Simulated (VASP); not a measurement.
# AgCl (Fm-3m) in VASP: vibrations by perturbation theory with LDA

Aim: the vibrations by perturbation theory of AgCl with LDA.

Program: VASP 6.6.1. These are calculated values, not measurements. Logs are shortened: lines on timing, memory, paths and dates and some standing lists are left out, and cuts for length are marked.

### Step 1. The cell of the first run

It takes space group Fm-3m (No. 225, cubic). Conventional cell: a = 5.355 Å, b = 5.355 Å, c = 5.355 Å, α = 90.00°, β = 90.00°, γ = 90.00°. Within 3.5 Å of Ag (site symmetry m-3m) lie 6 Cl at 2.68 Å. Cl (site symmetry m-3m) has 6 Ag at 2.68 Å within 3.5 Å.

### Step 2. Vibrations by perturbation theory, LDA

File INCAR:

```
PREC = Accurate
ENCUT = 500
EDIFF = 1E-8
ISMEAR = 0
SIGMA = 0.01
LREAL = F
LASPH = T
NELM = 120
ALGO = Normal
ISIF = 2
LWAVE = F
LCHARG = T
GGA = CA
NBANDS = 16
IBRION = 8
NSW = 1
LEPSILON = T
GGA_COMPAT = F
```

File KPOINTS:

```
regular mesh
0
Gamma
  10 10 10
```

File POSCAR:

```
AgCl
1.0
    0.0000000000      2.6774789666      2.6774789666
    2.6774789666      0.0000000000      2.6774789666
    2.6774789666      2.6774789666      0.0000000000
Ag Cl
1 1
Direct
    0.0000000000      0.0000000000      0.0000000000
    0.5000000000      0.5000000000      0.5000000000
```

Potentials or basis: VASP PAW LDA potentials, release 64 (Ag, Cl).

Run with:

```bash
> cat potpaw_LDA.64/Ag/POTCAR potpaw_LDA.64/Cl/POTCAR > POTCAR
> mpirun -np 1 vasp_std > vasp.out
```

OUTCAR:

```text
PREC = Accurate
   ENCUT = 500
   EDIFF = 1E-8
   ISMEAR = 0
   LREAL = F
   LASPH = T
   NELM = 120
   ISIF = 2
   GGA = CA
   IBRION = 8
   NSW = 1
   LEPSILON = T

 ion  position               nearest neighbor table
   1  0.000  0.000  0.000-   2 2.68   2 2.68   2 2.68   2 2.68   2 2.68   2 2.68
   2  0.500  0.500  0.500-   1 2.68   1 2.68   1 2.68   1 2.68   1 2.68   1 2.68

  LATTYP: Found a face centered cubic cell.
 ALAT       =     5.3549579332

  Lattice vectors:

 A1 = (   0.0000000000,   2.6774789666,   2.6774789666)
 A2 = (   2.6774789666,   0.0000000000,   2.6774789666)
 A3 = (   2.6774789666,   2.6774789666,   0.0000000000)

Analysis of symmetry for initial positions (statically):
=====================================================================
 Subroutine PRICEL returns:
 Original cell was already a primitive cell.

 Routine SETGRP: Setting up the symmetry group for a
 face centered cubic supercell.

 Subroutine GETGRP returns: Found 48 space group operations
 (whereof 48 operations were pure point group operations)
 out of a pool of 48 trial point group operations.

The static configuration has the point symmetry O_h .

Analysis of symmetry for dynamics (positions and initial velocities):
=====================================================================
 Subroutine PRICEL returns:
 Original cell was already a primitive cell.

 Routine SETGRP: Setting up the symmetry group for a
 face centered cubic supercell.

 Subroutine GETGRP returns: Found 48 space group operations
 (whereof 48 operations were pure point group operations)
 out of a pool of 48 trial point group operations.

The dynamic configuration has the point symmetry O_h .

 Subroutine INISYM returns: Found 48 space group operations
 (whereof 48 operations are pure point group operations),
 and found     1 'primitive' translations

----------------------------------------------------------------------------------------

                                     Primitive cell

  volume of cell :      38.3891

  direct lattice vectors                    reciprocal lattice vectors
     0.000000000  2.677478967  2.677478967    -0.186742830  0.186742830  0.186742830
     2.677478967  0.000000000  2.677478967     0.186742830 -0.186742830  0.186742830
     2.677478967  2.677478967  0.000000000     0.186742830  0.186742830 -0.186742830

  length of vectors
     3.786527068  3.786527068  3.786527068     0.323448070  0.323448070  0.323448070

  position of ions in fractional coordinates (direct lattice)
     0.000000000  0.000000000  0.000000000
     0.500000000  0.500000000  0.500000000

  ion indices of the primitive-cell ions
   primitive index   ion index
                 1           1
                 2           2

----------------------------------------------------------------------------------------

 KPOINTS: regular mesh

Automatic generation of k-mesh.
 Grid dimensions read from file:
 generate k-points for:   10   10   10

 Generating k-lattice:

  Cartesian coordinates                     Fractional coordinates (reciprocal lattice)
    -0.018674283  0.018674283  0.018674283     0.100000000  0.000000000  0.000000000
     0.018674283 -0.018674283  0.018674283     0.000000000  0.100000000  0.000000000
     0.018674283  0.018674283 -0.018674283     0.000000000  0.000000000  0.100000000

  Length of vectors
     0.032344807  0.032344807  0.032344807

  Shift w.r.t. Gamma in fractional coordinates (k-lattice)
     0.000000000  0.000000000  0.000000000

 Subroutine IBZKPT returns following result:
 ===========================================

 Found     47 irreducible k-points:

 Following reciprocal coordinates:
            Coordinates               Weight
  0.000000  0.000000  0.000000      1.000000
  0.100000  0.000000  0.000000      8.000000
[... 560 lines left out ...]
      direct lattice vectors                 reciprocal lattice vectors
     0.000000000  2.677478967  2.677478967    -0.186742830  0.186742830  0.186742830
     2.677478967  0.000000000  2.677478967     0.186742830 -0.186742830  0.186742830
     2.677478967  2.677478967  0.000000000     0.186742830  0.186742830 -0.186742830

 POSITION                                       TOTAL-FORCE (eV/Angst)
 -----------------------------------------------------------------------------------
      0.00000      0.00000      0.00000         0.000000      0.000000      0.000000
      2.67748      2.67748      2.67748        -0.000000      0.000000     -0.000000
 -----------------------------------------------------------------------------------
    total drift:                                0.000000      0.000000      0.000000

  FREE ENERGIE OF THE ION-ELECTRON SYSTEM (eV)
  ---------------------------------------------------
  free  energy   TOTEN  =        -6.7930965020 eV

  energy  without entropy=       -6.7930965020  energy(sigma->0) =       -6.79309650

 HEAD OF MICROSCOPIC STATIC DIELECTRIC TENSOR (INDEPENDENT PARTICLE, excluding Hartree and local field effects)
 ------------------------------------------------------
           6.082757     0.000000     0.000000
           0.000000     6.082757     0.000000
           0.000000     0.000000     6.082757
 ------------------------------------------------------

 Free energy of the ion-electron system (eV)
  ---------------------------------------------------
  ---------------------------------------------------
  free energy    TOTEN  =        -0.52208572 eV

  energy without entropy =       -0.52208572

------------------------ aborting loop because EDIFF is reached ----------------------------------------

--------------------------------------- Ionic step        2  -------------------------------------------

------------------------ aborting loop because EDIFF is reached ----------------------------------------

--------------------------------------- Ionic step        3  -------------------------------------------

------------------------ aborting loop because EDIFF is reached ----------------------------------------

 PIEZOELECTRIC TENSOR FIELD DIRECTION 3  (e Angst)
 -----------------------------------------------------------------------------
     0.00010  0.00000 -0.00000           (  0.00001  0.00000 -0.00000)
     0.00000  0.00010 -0.00000           (  0.00000  0.00001  0.00000)
    -0.00000 -0.00000 -0.00237           ( -0.00000  0.00000  0.00002)

 PIEZOELECTRIC TENSOR FIELD DIRECTION 3  (C/m^2)
 -----------------------------------------------------------------------------
     0.00004  0.00000 -0.00000
     0.00000  0.00004 -0.00000
    -0.00000 -0.00000 -0.00099

--------------------------------------- Ionic step        4  -------------------------------------------

------------------------ aborting loop because EDIFF is reached ----------------------------------------

[... ionic steps 5 to 6 ...]

--------------------------------------- Ionic step        7  -------------------------------------------

 Free energy of the ion-electron system (eV)
  ---------------------------------------------------
  ---------------------------------------------------
  free energy    TOTEN  =        -0.18415323 eV

  energy without entropy =       -0.18415323

------------------------ aborting loop because EDIFF is reached ----------------------------------------

 INTERNAL STRAIN TENSOR  FOR ION    2  DIRECTION 1   (eV/Angst):
 -----------------------------------------------------------------------------
     0.00968 -0.00000  0.00000
     0.00000  0.01226 -0.00000
     0.00000 -0.00000  0.01226

 MACROSCOPIC STATIC DIELECTRIC TENSOR (including local field effects in DFT)
 ------------------------------------------------------
           5.758891     0.000000     0.000000
           0.000000     5.758891    -0.000000
           0.000000     0.000000     5.758891
 ------------------------------------------------------

 PIEZOELECTRIC TENSOR (including local field effects)  for field in x, y, z        (e  Angst)
          XX          YY          ZZ          XY          YZ          ZX
  --------------------------------------------------------------------------------
  x     0.00000     0.00000     0.00000     0.00000     0.00000     0.00000
  y     0.00000     0.00000     0.00000     0.00000     0.00000     0.00000
  z     0.00000     0.00000     0.00000     0.00000     0.00000     0.00000

 PIEZOELECTRIC TENSOR (including local field effects)  for field in x, y, z        (C/m^2)
          XX          YY          ZZ          XY          YZ          ZX
  --------------------------------------------------------------------------------
  x     0.00000     0.00000     0.00000     0.00000     0.00000     0.00000
  y     0.00000     0.00000     0.00000     0.00000     0.00000     0.00000
  z     0.00000     0.00000     0.00000     0.00000     0.00000     0.00000

 BORN EFFECTIVE CHARGES (including local field effects) (in |e|, cummulative output)
 ---------------------------------------------------------------------------------
 ion    1
    1     1.40774     0.00000     0.00000
    2     0.00000     1.40774     0.00000
    3     0.00000     0.00000     1.40774
 ion    2
    1    -1.40774     0.00000     0.00000
    2     0.00000    -1.40774     0.00000
    3     0.00000     0.00000    -1.40774

 INTERNAL STRAIN TENSOR FOR ION    2 for displacements in x,y,z  (eV/Angst):
          X           Y           Z          XY          YZ          ZX
  --------------------------------------------------------------------------------
  x     0.00000     0.00000     0.00000     0.00000     0.00000     0.00000
  y     0.00000     0.00000     0.00000     0.00000     0.00000     0.00000
  z     0.00000     0.00000     0.00000     0.00000     0.00000     0.00000

 SECOND DERIVATIVES (NOT SYMMETRIZED)
 ------------------------------------
               1X          1Y          1Z          2X          2Y          2Z
  1X    -1.678840    0.000000    0.000000    1.678840    0.000000    0.000000
  1Y     0.000000   -1.678840    0.000000    0.000000    1.678840    0.000000
  1Z     0.000000    0.000000   -1.678840    0.000000    0.000000    1.678840
  2X     1.669395    0.000000    0.000000   -1.669395    0.000000    0.000000
  2Y     0.000000    1.669395    0.000000    0.000000   -1.669395    0.000000
  2Z     0.000000    0.000000    1.669395    0.000000    0.000000   -1.669395

 Eigenvectors and eigenvalues of the dynamical matrix
 ----------------------------------------------------

   1 f  =    3.913059 THz    24.586477 2PiTHz  130.525610 cm-1    16.183106 meV
             X         Y         Z           dx          dy          dz
      0.000000  0.000000  0.000000    -0.000000   -0.498418   -0.000000
      2.677479  2.677479  2.677479     0.000000    0.866937   -0.000000
[... 21 lines left out ...]
   6 f/i=    0.004770 THz     0.029969 2PiTHz    0.159099 cm-1     0.019726 meV
             X         Y         Z           dx          dy          dz
      0.000000  0.000000  0.000000    -0.020947   -0.141532   -0.855049
      2.677479  2.677479  2.677479    -0.012043   -0.081369   -0.491584

--------------------------------------------------------------------------------------------------------

 MACROSCOPIC STATIC DIELECTRIC TENSOR IONIC CONTRIBUTION
 ------------------------------------------------------
           5.579748     0.000000     0.000000
           0.000000     5.579748     0.000000
           0.000000     0.000000     5.579748
 ------------------------------------------------------

 ELASTIC MODULI CONTR FROM IONIC RELAXATION (kBar)
 Direction    XX          YY          ZZ          XY          YZ          ZX
 --------------------------------------------------------------------------------
 XX           0.0000      0.0000      0.0000      0.0000      0.0000      0.0000
 YY           0.0000      0.0000      0.0000      0.0000      0.0000      0.0000
 ZZ           0.0000      0.0000      0.0000      0.0000      0.0000      0.0000
 XY           0.0000      0.0000      0.0000      0.0000      0.0000      0.0000
 YZ           0.0000      0.0000      0.0000      0.0000      0.0000      0.0000
 ZX           0.0000      0.0000      0.0000      0.0000      0.0000      0.0000
 --------------------------------------------------------------------------------

 PIEZOELECTRIC TENSOR IONIC CONTR  for field in x, y, z        (C/m^2)
          XX          YY          ZZ          XY          YZ          ZX
  --------------------------------------------------------------------------------
  x     0.00000     0.00000     0.00000     0.00000     0.00000     0.00000
  y     0.00000     0.00000     0.00000     0.00000     0.00000     0.00000
  z     0.00000     0.00000     0.00000     0.00000     0.00000     0.00000
```

It took 7.8 min on 1 thread of Intel Xeon 8481C, shared host; peak memory 0.29 GiB.

What came out:

```yaml
Electronic_dielectric_tensor_diagonal: 5.76
Born_charges_mean_of_the_diagonal: Ag +1.41; Cl -1.41 e
Highest_phonon_frequency_at_Γ_LO-TO_splitting_left_out: 131 cm⁻¹
```

Phonon frequencies in cm⁻¹ (negative: imaginary):
| q point | frequencies |
| --- | --- |
| (0.000, 0.000, 0.000) | 0 0 0 131 131 131 |

Electronic dielectric tensor:
```
5.76 0.00 0.00
0.00 5.76 0.00
0.00 0.00 5.76
```

Born effective charge tensors (e):
atom 1, Ag
```
1.41 0.00 0.00
0.00 1.41 0.00
0.00 0.00 1.41
```
atom 2, Cl
```
-1.41  0.00  0.00
 0.00 -1.41  0.00
 0.00  0.00 -1.41
```
